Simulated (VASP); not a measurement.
# Zr in VASP: a series of runs

Runs on Zr. Level: PBE. Tasks: single point.

Everything below comes from runs of VASP 6.6.1. Logs are shortened: lines on timing, memory, paths and dates and some standing lists are left out, and cuts for length are marked.

**1. The cell of the first run**

The cell holds a slab with vacuum, 1 atom: a = 2.795 Å, b = 2.795 Å, c = 16.000 Å, α = 90.00°, β = 90.00°, γ = 90.00°.

**2. Single point, PBE**

INCAR reads:

```
  ALGO = Normal
  DIPOL = 0.5 0.5 0.500
  EDIFF = 1E-6
  ENCUT = 400
  GGA = PE
  GGA_COMPAT = False
  IDIPOL = 3
  ISIF = 2
  ISMEAR = -1
  LASPH = True
  LCHARG = False
  LDIPOL = True
  LREAL = False
  LWAVE = False
  NBANDS = 12
  NELM = 120
  NELMDL = -8
  PREC = Accurate
  SIGMA = 0.03
```

KPOINTS reads:

```
k-points
0
Gamma
  15 15 1
```

POSCAR reads:

```
Zr
1.0
    2.7946604051      0.0000000000      0.0000000000
    0.0000000000      2.7946604051      0.0000000000
    0.0000000000      0.0000000000     16.0000000000
Zr
1
Direct
    0.0000000000      0.0000000000      0.5000000000
```

Potentials or basis: VASP PAW PBE potentials, release 64 (Zr_sv).

Started as:

```
$ cat potpaw_PBE.64/Zr_sv/POTCAR > POTCAR
$ mpirun -np 1 vasp_std > vasp.out
```

OUTCAR:

```text
EDIFF = 1E-6
   ENCUT = 400
   GGA = PE
   ISIF = 2
   ISMEAR = -1
   LASPH = True
   LREAL = False
   NELM = 120
   NELMDL = -8
   PREC = Accurate

 ion  position               nearest neighbor table
   1  0.000  0.000  0.500-

  LATTYP: Found a simple tetragonal cell.
 ALAT       =     2.7946604051
 C/A-ratio  =     5.7252036673

  Lattice vectors:

 A1 = (   2.7946604051,   0.0000000000,   0.0000000000)
 A2 = (   0.0000000000,   2.7946604051,   0.0000000000)
 A3 = (   0.0000000000,   0.0000000000,  16.0000000000)

Analysis of symmetry for initial positions (statically):
=====================================================================
 Subroutine PRICEL returns:
 Original cell was already a primitive cell.

 Routine SETGRP: Setting up the symmetry group for a
 simple tetragonal supercell.

 Subroutine GETGRP returns: Found 16 space group operations
 (whereof 16 operations were pure point group operations)
 out of a pool of 16 trial point group operations.

The static configuration has the point symmetry D_4h.

Analysis of symmetry for dynamics (positions and initial velocities):
=====================================================================
 Subroutine PRICEL returns:
 Original cell was already a primitive cell.

 Routine SETGRP: Setting up the symmetry group for a
 simple tetragonal supercell.

 Subroutine GETGRP returns: Found 16 space group operations
 (whereof 16 operations were pure point group operations)
 out of a pool of 16 trial point group operations.

The dynamic configuration has the point symmetry D_4h.

 Subroutine INISYM returns: Found 16 space group operations
 (whereof 16 operations are pure point group operations),
 and found     1 'primitive' translations

----------------------------------------------------------------------------------------

                                     Primitive cell

  volume of cell :     124.9620

  direct lattice vectors                    reciprocal lattice vectors
     2.794660405  0.000000000  0.000000000     0.357825229  0.000000000  0.000000000
     0.000000000  2.794660405  0.000000000     0.000000000  0.357825229  0.000000000
     0.000000000  0.000000000 16.000000000     0.000000000  0.000000000  0.062500000

  length of vectors
     2.794660405  2.794660405 16.000000000     0.357825229  0.357825229  0.062500000

  position of ions in fractional coordinates (direct lattice)
     0.000000000  0.000000000  0.500000000

  ion indices of the primitive-cell ions
   primitive index   ion index
                 1           1

----------------------------------------------------------------------------------------

 KPOINTS: k-points

Automatic generation of k-mesh.
 Grid dimensions read from file:
 generate k-points for:   15   15    1

 Generating k-lattice:

  Cartesian coordinates                     Fractional coordinates (reciprocal lattice)
     0.023855015  0.000000000  0.000000000     0.066666667  0.000000000  0.000000000
     0.000000000  0.023855015  0.000000000     0.000000000  0.066666667  0.000000000
     0.000000000  0.000000000  0.062500000     0.000000000  0.000000000  1.000000000

  Length of vectors
     0.023855015  0.023855015  0.062500000

  Shift w.r.t. Gamma in fractional coordinates (k-lattice)
     0.000000000  0.000000000  0.000000000

 Subroutine IBZKPT returns following result:
 ===========================================

 Found     36 irreducible k-points:

 Following reciprocal coordinates:
            Coordinates               Weight
  0.000000  0.000000  0.000000      1.000000
  0.066667  0.000000  0.000000      4.000000
  0.133333  0.000000  0.000000      4.000000
  0.200000  0.000000  0.000000      4.000000
  0.266667  0.000000  0.000000      4.000000
  0.333333  0.000000  0.000000      4.000000
[... 16 lines left out ...]
  0.266667  0.200000  0.000000      8.000000
  0.333333  0.200000  0.000000      8.000000
 [... further k-points ...]
   k-points           NKPTS =     36   k-points in BZ     NKDIM =     36   number of bands    NBANDS=     12
   number of dos      NEDOS =    301   number of ions     NIONS =      1
   total plane-waves  NPLWV =  34992
   dimension x,y,z NGX =    18 NGY =   18 NGZ =  108
   dimension x,y,z NGXF=    36 NGYF=   36 NGZF=  216
   ions per type =               1
   NGX,Y,Z   is equivalent  to a cutoff of  10.71, 10.71, 11.22 a.u.
   NGXF,Y,Z  is equivalent  to a cutoff of  21.42, 21.42, 22.44 a.u.
 SYSTEM =  unknown system
   PREC   = accura    normal or accurate (medium, high low for compatibility)
   ISTART =      0    job   : 0-new  1-cont  2-samecut
   ICHARG =      2    charge: 1-file 2-atom 10-const
   ISPIN  =      1    spin polarized calculation?
   LNONCOLLINEAR =      F non collinear calculations
   LSORBIT =      F    spin-orbit coupling
   LASPH  =      T    aspherical Exc in radial PAW
   ENCUT  =  400.0 eV  29.40 Ry    5.42 a.u.   4.56  4.56 26.09*2*pi/ulx,y,z
   NELM   =    120;   NELMIN=  2; NELMDL= -8     # of ELM steps
   EDIFF  = 0.1E-05   stopping-criterion for ELM
   LREAL  =      F    real-space projection
   EDIFFG = 0.1E-04   stopping-criterion for IOM
   NSW    =      0    number of steps for IOM
   IBRION =     -1    ionic relax: 0-MD 1-quasi-New 2-CG
   NFREE  =      0    steps in history (QN), initial steepest desc. (CG)
   ISIF   =      2    stress and relaxation
   ISYM   =      2    0-nonsym 1-usesym 2-fastsym
   POTIM  = 0.5000    time-step for ionic-motion
   TEBEG  =    0.0;   TEEND  =   0.0 temperature during run
   PSTRESS=    0.0 pullay stress
   NELECT =      12.0000    total number of electrons
   NUPDOWN=      -1.0000    fix difference up-down
   EMIN   =  10.00;   EMAX   =-10.00  energy-range for DOS
   EFERMI =   0.00;   METHOD = LEGACY
   ISMEAR =    -1;   SIGMA  =   0.03  broadening in eV -4-tet -1-fermi 0-gaus
   EFERMI_NEDOS =   21; number of points for ismear=-14 and -15
   IALGO  =     38    algorithm
   IMIX   =      4    mixing-type and parameters
     AMIX     =   0.40;   BMIX     =  1.00
     AMIX_MAG =   1.60;   BMIX_MAG =  1.00
  volume/ion in A,a.u.               =     124.96       843.29
  Fermi-wavevector in a.u.,A,eV,Ry     =   0.749680  1.416690  7.646747  0.562020
  Thomas-Fermi vector in A             =   1.846256
   LORBIT       =      0    0 simple, 1 ext, 2 COOP (PROOUT), +10 PAW based schemes
   GGA     = PE    functional components
   LHFCALC =     F    Hartree Fock is set to
   AEXX    =    0.0000 exact exchange contribution
   IVDW    =     0    specifies the selected vdW correction
   LEPSILON=     F    determine dielectric tensor
   LRPA    =     F    only Hartree local field effects (RPA)
 non-spin polarized calculation
  energy-cutoff  :      400.00
  volume of cell :      124.96
 maximum number of plane-waves:      2313
   NGX =  9   NGY =  9   NGZ = 53

 dipolmoment           0.000000      0.000000     -0.000000 electrons x Angstroem

 number of electron      11.9999997 magnetization

 dipolmoment           0.000000      0.000000      0.000000 electrons x Angstroem

 Free energy of the ion-electron system (eV)
  ---------------------------------------------------
  ext. energy  EPLUGINS =         0.00000000
  ---------------------------------------------------
  free energy    TOTEN  =        -6.37256875 eV

  energy without entropy =       -6.36498893  energy(sigma->0) =       -6.36877884

 E-fermi :  -1.5573     XC(G=0):  -3.1701

 val. band max:       -1.5641910656   @ k =   0.3333   0.3333   0.0000
 cond. band min:      -1.4917013052   @ k =   0.2667   0.0667   0.0000
 fundamental gap:      0.0724897604
 Fermi energy:        -1.5572960112

 k-point     1 :       0.0000    0.0000    0.0000
  band No.  band energies     occupation
      1     -50.3497      2.00000
      2     -28.5572      2.00000
      3     -27.4506      2.00000
      4     -27.4506      2.00000
      5      -5.1428      2.00000
      6      -3.1361      2.00000
      7      -1.9975      2.00000
      8      -1.1008      0.00000
      9       2.1216      0.00000
     10       2.6846      0.00000
     11       2.6846      0.00000
     12       2.7332      0.00000

 k-point     2 :       0.0667    0.0000    0.0000
  band No.  band energies     occupation
      1     -50.3407      2.00000
      2     -28.5486      2.00000
      3     -27.5271      2.00000
      4     -27.4441      2.00000
      5      -5.0015      2.00000
      6      -3.0136      2.00000
      7      -1.9226      1.99999
      8      -1.1224      0.00000
      9       2.2037      0.00000
     10       2.3159      0.00000
     11       2.7087      0.00000
     12       3.0331      0.00000

 k-point     3 :       0.1333    0.0000    0.0000
  band No.  band energies     occupation
      1     -50.3152      2.00000
      2     -28.5242      2.00000
      3     -27.7394      2.00000
      4     -27.4257      2.00000
      5      -4.6269      2.00000
      6      -2.6515      2.00000
      7      -1.6793      1.96630
      8      -1.2272      0.00003
      9       1.9442      0.00000
     10       2.4494      0.00000
     11       2.7777      0.00000
     12       3.3757      0.00000
[... 286 lines left out ...]
 k-point    23 :       0.2667    0.2000    0.0000
  band No.  band energies     occupation
      1     -50.1623      2.00000
      2     -28.3799      2.00000
      3     -28.3066      2.00000
      4     -27.9377      2.00000
      5      -2.5533      2.00000
      6      -1.6306      1.83999
      7      -0.5792      0.00000
      8      -0.2561      0.00000
      9       0.6428      0.00000
     10       1.6305      0.00000
     11       3.2495      0.00000
     12       4.1790      0.00000

 k-point    24 :       0.3333    0.2000    0.0000
  band No.  band energies     occupation
      1     -50.1204      2.00000
      2     -28.6074      2.00000
      3     -28.3405      2.00000
      4     -27.9010      2.00000
      5      -2.2359      2.00000
      6      -1.9355      1.99999
      7      -0.2879      0.00000
      8      -0.0331      0.00000
      9       0.6283      0.00000
     10       2.2069      0.00000
     11       3.8473      0.00000
     12       4.9181      0.00000

 [... further k-points ...]

------------------------ aborting loop because EDIFF is reached ----------------------------------------

 vacuum level on the upper side and lower side of the slab       (xc-potential included)        -0.180        -0.180

  FORCE on cell =-STRESS in cart. coord.  units (eV):
  Direction    XX          YY          ZZ          XY          YZ          ZX
  --------------------------------------------------------------------------------------
  -------------------------------------------------------------------------------------
  Total       -0.0061343     -0.0061343     -0.0408419      0.0000000      0.0000000      0.0000000
  in kB       -0.0786498     -0.0786498     -0.5236466      0.0000000      0.0000000      0.0000000
  external PRESSURE =      -0.2269821 kB  Pullay stress =       0.0000000 kB

 VOLUME and BASIS-vectors are now :
 -----------------------------------------------------------------------------
  energy-cutoff  :      400.00
  volume of cell :      124.96
      direct lattice vectors                 reciprocal lattice vectors
     2.794660405  0.000000000  0.000000000     0.357825229  0.000000000  0.000000000
     0.000000000  2.794660405  0.000000000     0.000000000  0.357825229  0.000000000
     0.000000000  0.000000000 16.000000000     0.000000000  0.000000000  0.062500000

 POSITION                                       TOTAL-FORCE (eV/Angst)
 -----------------------------------------------------------------------------------
      0.00000      0.00000      8.00000         0.000000      0.000000      0.000000
 -----------------------------------------------------------------------------------
    total drift:                               -0.000000      0.000000      0.000000

  FREE ENERGIE OF THE ION-ELECTRON SYSTEM (eV)
  ---------------------------------------------------
  free  energy   TOTEN  =        -6.3725687495 eV

  energy  without entropy=       -6.3649889342  energy(sigma->0) =       -6.36877884

 vacuum level on the upper side and lower side of the slab         2.381         2.381
```

It took 80 s on 1 thread of Intel Xeon 8481C, shared host; peak memory 0.19 GiB.

What came out:

* Free energy: -6.3726 eV
* Band gap on the k mesh: zero (bands 6 and 7 overlap by 0.68 eV)

**3. Single point, PBE**

INCAR reads:

```
SYSTEM = Zr
PREC     = Accurate       ! precision mode
ENCUT    = 400            ! plane-wave cutoff, eV
EDIFF    = 1E-6           ! SCF threshold, eV
ISMEAR   = -1             ! smearing method
SIGMA    = 0.03           ! smearing width, eV
LREAL    = .FALSE.        ! projectors in reciprocal space
LASPH    = .TRUE.         ! aspherical terms in the spheres
NELM     = 120            ! most SCF steps
ALGO     = Normal         ! electronic algorithm
ISIF     = 2              ! what is computed and relaxed
LWAVE    = .FALSE.        ! write WAVECAR
LCHARG   = .TRUE.         ! write CHGCAR
LDIPOL   = .TRUE.       
IDIPOL   = 3            
DIPOL    = 0.5 0.5 0.500
GGA      = PE             ! functional
LELF     = .TRUE.         ! ELF
LVHAR    = .TRUE.       
LVACPOTAV= .TRUE.       
NBANDS   = 12             ! bands
EFIELD   = -0.2         
GGA_COMPAT= .FALSE.      
NELMDL   = -8
```

KPOINTS reads:

```
Automatic mesh
0
G
  15 15 1
  0 0 0
```

POSCAR is that of step 2.

Potentials or basis: VASP PAW PBE potentials, release 64 (Zr_sv).

Started as:

```
$ cat potpaw_PBE.64/Zr_sv/POTCAR > POTCAR
$ mpirun -np 1 vasp_std > vasp.out
```

Run time: 33 s. Hardware: 1 thread of Intel Xeon (Emerald Rapids), shared host; peak memory 0.19 GiB.

The run converged. Its results:

```
Free energy            : -6.3769 eV
Band gap on the k mesh : zero (bands 6 and 7 overlap by 0.68 eV)
```

Levels at points of the mesh, in eV from the Fermi level:
| k point | band 3 | band 4 | band 5 | band 6 | band 7 | band 8 | band 9 | band 10 |
| --- | --- | --- | --- | --- | --- | --- | --- | --- |
| (0.00, 0.00, 0.00) | -25.89 | -25.89 | -3.59 | -1.58 | -0.44 | 0.46 | 3.41 | 4.24 |

**4. Single point, PBE**

This run uses another cell than the first one.

INCAR reads:

```
SYSTEM = Zr
PREC = Accurate ; ENCUT = 400
EDIFF = 1E-6 ; ISMEAR = -1
SIGMA = 0.03 ; LREAL = .FALSE.
LASPH = .TRUE. ; NELM = 120
ALGO = Normal ; ISIF = 2
LWAVE = .FALSE. ; LCHARG = .FALSE.
LDIPOL = .TRUE. ; IDIPOL = 3
DIPOL = 0.5 0.5 0.462 ; GGA = PE
NBANDS = 12 ; GGA_COMPAT = .FALSE.
NELMDL = -8
```

KPOINTS reads:

```
regular mesh
0
G
  12 12 1
  0 0 0
```

POSCAR reads:

```
Zr
1.0
    2.7946604051      0.0000000000      0.0000000000
    0.0000000000      2.7946604051      0.0000000000
    0.0000000000      0.0000000000     23.8000000000
Zr
1
Direct
    0.0000000000      0.0000000000      0.4621848739
```

Potentials or basis: VASP PAW PBE potentials, release 64 (Zr_sv).

Started as:

```
$ cat potpaw_PBE.64/Zr_sv/POTCAR > POTCAR
$ mpirun -np 1 vasp_std > vasp.out
```

OUTCAR:

```text
SYSTEM = Zr
   PREC = Accurate
   ENCUT = 400
   EDIFF = 1E-6
   ISMEAR = -1
   LREAL = .FALSE.
   LASPH = .TRUE.
   NELM = 120
   ISIF = 2
   GGA = PE
   NELMDL = -8

 ion  position               nearest neighbor table
   1  0.000  0.000  0.462-

  LATTYP: Found a simple tetragonal cell.
 ALAT       =     2.7946604051
 C/A-ratio  =     8.5162404550

  Lattice vectors:

[... 550 lines left out ...]
------------------------ aborting loop because EDIFF is reached ----------------------------------------

 vacuum level on the upper side and lower side of the slab       (xc-potential included)        -0.009        -0.009

  FORCE on cell =-STRESS in cart. coord.  units (eV):
  Direction    XX          YY          ZZ          XY          YZ          ZX
  --------------------------------------------------------------------------------------
  -------------------------------------------------------------------------------------
  Total       -0.0146140     -0.0146140     -0.0400696      0.0000000      0.0000000     -0.0000000
  in kB       -0.1259631     -0.1259631     -0.3453745      0.0000000      0.0000000     -0.0000000
  external PRESSURE =      -0.1991002 kB  Pullay stress =       0.0000000 kB

 VOLUME and BASIS-vectors are now :
 -----------------------------------------------------------------------------
  energy-cutoff  :      400.00
  volume of cell :      185.88
      direct lattice vectors                 reciprocal lattice vectors
     2.794660405  0.000000000  0.000000000     0.357825229  0.000000000  0.000000000
     0.000000000  2.794660405  0.000000000     0.000000000  0.357825229  0.000000000
     0.000000000  0.000000000 23.800000000     0.000000000  0.000000000  0.042016807

 POSITION                                       TOTAL-FORCE (eV/Angst)
 -----------------------------------------------------------------------------------
      0.00000      0.00000     11.00000         0.000000      0.000000      0.000000
 -----------------------------------------------------------------------------------
    total drift:                               -0.000000      0.000000      0.000003

  FREE ENERGIE OF THE ION-ELECTRON SYSTEM (eV)
  ---------------------------------------------------
  free  energy   TOTEN  =        -6.3675248230 eV

  energy  without entropy=       -6.3592453860  energy(sigma->0) =       -6.36338510

 vacuum level on the upper side and lower side of the slab         1.686         1.686
```

stdout:

```text
POSCAR found type information on POSCAR Zr
 POSCAR found :  1 types and       1 ions
 scaLAPACK will be used
 LDA part: xc-table for (Slater+PW92), standard interpolation
 POSCAR, INCAR and KPOINTS ok, starting setup
 FFT: planning ... GRIDC
 FFT: planning ... GRID_SOFT
 FFT: planning ... GRID
 WAVECAR not read
 entering main loop
```

Run time: 84 s. Hardware: 1 thread of Intel Xeon 8481C, shared host; peak memory 0.22 GiB.

Results:

```yaml
Free_energy: -6.3675 eV
Band_gap_on_the_k_mesh: zero (bands 6 and 7 overlap by 0.68 eV)
```

Levels at points of the mesh, in eV from the Fermi level:
```csv
k point,band 2,band 3,band 4,band 5,band 6,band 7,band 8,band 9,band 10,band 11
"(0.00, 0.00, 0.00)",-27.01,-25.91,-25.91,-3.59,-1.59,-0.42,0.48,3.80,4.05,4.23
"(0.50, 0.00, 0.00)",-27.52,-26.81,-25.76,-1.31,-0.96,1.68,2.30,3.05,4.84,5.34
"(0.50, 0.50, 0.00)",-27.28,-27.28,-26.63,-2.78,0.25,0.25,3.28,7.59,7.59,8.39
```

**5. The runs side by side**

| cell | k mesh | electric field (eV/Å) | gap on the mesh (eV) |
| --- | --- | --- | --- |
| a = 2.795, b = 2.795, c = 16.000 Å, 1 atom | 15 × 15 × 1 | - | none |
| a = 2.795, b = 2.795, c = 16.000 Å, 1 atom | 15 × 15 × 1 | -0.2 eV/Å | none |
| a = 2.795, b = 2.795, c = 23.800 Å, 1 atom | 12 × 12 × 1 | - | none |

Alike in all rows: task single point; level PBE; potentials or basis VASP PAW PBE potentials, release 64 (Zr_sv); no spin polarisation; cutoff (eV) 400; smearing fermi-dirac 0.03 eV.

Absolute energies hang on the potentials; compare differences alone.

The gap in the log of VASP goes by the Fermi energy; the results here count the filled bands.